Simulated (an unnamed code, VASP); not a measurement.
# One calculation of Cu, two programs

The input INCAR:

```
  PREC = Accurate
  ENCUT = 520
  EDIFF = 1E-6
  ISMEAR = 0
  SIGMA = 0.15
  LREAL = False
  LASPH = True
  NELM = 100
  ALGO = Fast
  ISIF = 2
  LWAVE = False
  LCHARG = True
  GGA = CA
  LELF = True
  LVHAR = True
  NBANDS = 18
```

The input KPOINTS:

```
Automatic mesh
0
Gamma
  20 20 12
```

File POSCAR:

```
Cu
1.0
   -1.4273957350      1.4273957350      1.3410790631
    1.4273957350     -1.4273957350      1.3410790631
    2.8547914700      2.8547914700      0.0000000000
Cu
2
Direct
    0.0494739859     -0.1575958737      0.0000000000
    0.4505260141      0.6575958737      0.5000000000
```

Input for the unnamed code:

```yaml
crystal:
  lattice:
    - [-1.427395735, 1.427395735, 1.3410790631]
    - [1.427395735, -1.427395735, 1.3410790631]
    - [2.85479147, 2.85479147, 0.0]
  atoms:
    - { symbol: Cu, position: [0.0494739859, -0.1575958737, 0.0] }
    - { symbol: Cu, position: [0.4505260141, 0.6575958737, 0.5] }
basis:
  ecutwfc: 520.0
kpoints:
  mp_grid: { grid: [20, 20, 12] }
hamiltonian:
  xc: lda
  pseudopotentials: { kind: paw, paw: { folder: soft_1 } }
scf:
  occupations: { method: gaussian, width: 0.15 }
output:
  forces: true
  stress: true
  eigenvalues: true
```

Change from the starting cell: mode 1 frozen in at -0.418 Å and mode 5 at -0.145 Å (largest displacements).

Alike in both runs: task single point; functional LDA; k mesh 20 × 20 × 12; occupations gaussian, width 0.15 eV; no spin polarisation.

|  | VASP | unnamed code |
| --- | --- | --- |
| version | VASP 6.6.1 | unnamed code |
| potentials or method | VASP PAW LDA potentials, release 64 (Cu) | scalar-relativistic, plane waves, PAW |
| plane-wave cutoff (eV) | 520 | 520 |
| valence electrons in the cell | 22 | 38 |

The unnamed code gave:

```
gap on the k mesh at the Fermi level (eV)                     : none
pressure (GPa)                                                : 3.6
traceless stress, the component that is largest in VASP (GPa) : -11.28
rms of the force components (eV/Å)                            : 0.266
```

**Question.** Which values does VASP return?

**Answer.** gap on the k mesh at the Fermi level (eV): none; pressure (GPa): 4.4; traceless stress, the component that is largest in VASP (GPa): -11.36; rms of the force components (eV/Å): 0.268.

The unnamed code warns that its potentials were made for another functional, while VASP's fit it. LDA's correlation is that of Perdew and Zunger in VASP and of Perdew and Wang (1992) in the unnamed code. Atom by atom the forces differ by 0.002 eV/Å (rms over components). A gap of «none» marks a metal or a gap that the smearing closes. VASP's potentials hold 22 valence electrons a cell and the unnamed code's 38, so a difference there can come from the potentials and not from the codes.

How long it took:

- unnamed code: 34 s of wall time on 2 threads of an Arm Neoverse V1, started by `dft run input.yaml --threads 2 --pin off --max-ram 4096MiB --backend cpu --events-out ev --progress --plain --runs-dir out`.

Each run was timed once on a shared host, so it is rough. A run may also have computed things that aren't shown. The unnamed code was a development build.
